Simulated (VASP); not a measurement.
Here is a VASP 6.6.1 calculation.

Contents of INCAR:

```
PREC     = Accurate       # precision mode
ENCUT    = 400            # plane-wave cutoff, eV
EDIFF    = 1E-6           # SCF threshold, eV
ISMEAR   = 0              # smearing method
SIGMA    = 0.005          # smearing width, eV
LREAL    = F              # projectors in reciprocal space
LASPH    = T              # aspherical terms in the spheres
NELM     = 120            # most SCF steps
ALGO     = Normal         # electronic algorithm
ISIF     = 2              # what is computed and relaxed
LWAVE    = F              # write WAVECAR
LCHARG   = F              # write CHGCAR
GGA      = PE             # functional
NBANDS   = 11             # bands
GGA_COMPAT= F            
NELMDL   = -8
```

KPOINTS

```
Automatic mesh
0
Gamma
  1 1 1
```

File POSCAR:

```
H2S
1.0
   12.3255669104      0.0000000000      0.0000000000
    0.0000000000     12.8255669104      0.0000000000
    0.0000000000      0.0000000000     13.3255669104
S H
1 2
Direct
    0.5294691500      0.5110600700      0.4594833100
    0.5162436300      0.4312875900      0.5244762600
    0.4663476000      0.5742980600      0.5158113300
```

Potentials or basis: VASP PAW PBE potentials, release 64 (S, H).

The run is started by

```console
$ cat potpaw_PBE.64/S/POTCAR potpaw_PBE.64/H/POTCAR > POTCAR
$ mpirun -np 1 vasp_gam > vasp.out
```

Task: Estimate the gap between the frontier levels.

Result: 5.37 eV.

Task: Predict the largest force.

Result: 0.047 eV/Å.

Forces in eV/Å, atoms in the order of the input:
```
S   -0.027  0.015  0.035
H    0.001  0.016 -0.010
H    0.026 -0.031 -0.024
```

Run time: the PBE single point behind this (3 atoms in its input) needed 83 s of wall time on one MPI rank of AMD EPYC 7R43 (Zen 3). The host was shared with other jobs.
